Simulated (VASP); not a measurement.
A run of VASP 6.6.1 is set up as follows.

File INCAR:

```
SYSTEM = Ni
PREC = Accurate
ENCUT = 600
EDIFF = 1E-6
ISMEAR = 1
SIGMA = 0.2
LREAL = .FALSE.
LASPH = .TRUE.
NELM = 200
ALGO = Normal
ISIF = 2
LWAVE = .FALSE.
LCHARG = .FALSE.
ISPIN = 2
MAGMOM = 1
LORBIT = 11
LMAXMIX = 4
GGA = RE
IVDW = 13
NBANDS = 15
GGA_COMPAT = .FALSE.
```

File KPOINTS:

```
regular mesh
0
G
  14 14 14
  0 0 0
```

POSCAR

```
Ni
1.0
    0.0000000000      1.8077198818      1.8077198818
    1.8077198818      0.0000000000      1.8077198818
    1.8077198818      1.8077198818      0.0000000000
Ni
1
Direct
    0.0000000000      0.0000000000      0.0000000000
```

Potentials or basis: VASP PAW PBE potentials, release 64 (Ni).

Run with:

```bash
$ cat potpaw_PBE.64/Ni/POTCAR > POTCAR
$ mpirun -np 1 vasp_std > vasp.out
```

(1) What does it give for the dispersion energy per atom?

(2) Estimate the pressure.

(3) Estimate the site moments.

Results:

(1) -0.728 eV.

(2) -18.3 GPa.

(3) Ni +0.70 μB.

Caveat: the cell stands under tension; the PAW data sets were made with another functional, which shifts forces and pressure a little.

Run time: the revPBE+D4 single point behind this needed 34 s of wall time on one MPI rank of Intel Xeon 8481C. The host was shared with other jobs.
